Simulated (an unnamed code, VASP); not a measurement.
**One calculation of C, two programs**

```
C
1.0
     3.66545    0.00000    0.00000
    -1.83273    3.17437    0.00000
     0.00000    0.00000    4.29980
C
9
Cartesian
  0.1425 0.7832 1.3585
  1.0832 2.9062 2.7918
  -1.2257 2.6594 4.2250
  1.2257 2.6594 1.5080
  -0.1425 0.7832 0.0748
  -1.0832 2.9062 2.9413
  1.5270 1.2347 1.4333
  1.8327 0.7050 2.8665
  2.1385 1.2347 0.0000
```

Alike in both runs: task relaxation of cell and atoms; functional PBE; k mesh 6 × 6 × 4; occupations gaussian, width 0.1 eV; no spin polarisation.

|  | VASP | unnamed code |
| --- | --- | --- |
| version | VASP 6.6.1 | unnamed code |
| potentials or method | VASP PAW PBE potentials, release 64 (C) | scalar-relativistic, plane waves, PAW |
| plane-wave cutoff (eV) | 600 | 420 |
| valence electrons in the cell | 36 | 36 |

```tsv
	VASP	unnamed code	unnamed code less VASP
gap on the k mesh at the Fermi level, each at its own relaxed structure (eV)	none	none	-
relaxed volume (Å³/atom)	8.91	9.22	+0.310
relaxed length of the cell vector where the two differ most in proportion (Å)	6.528	6.861	+0.3329
```

A gap of «none» marks a metal or a gap that the smearing closes. One of these differences is far larger than is usual between the two programs; its cause wasn't traced.

The k mesh is coarse, so the values compare programs but aren't converged. Noted on VASP's run: the volume moved by over 15 %.

Cost of the runs:

|  | VASP | unnamed code |
| --- | --- | --- |
| wall time | not given | 70 s |
| run on | 1 core | 1 thread |
| processor | AMD EPYC 9R45 (Zen 5) | Intel Xeon Platinum 8488C (Sapphire Rapids) |
| launch command | `mpirun -np 1 vasp_std > vasp.out` | `dft run input.yaml --threads 1 --pin off --max-ram 2560MiB --backend cpu --events-out ev --progress --plain --runs-dir out` |

Each run was timed once on a shared host, so it is rough. The unnamed code's time covers its whole relaxation, of 26 steps. The unnamed code was a development build. These times show the scale of the cost.
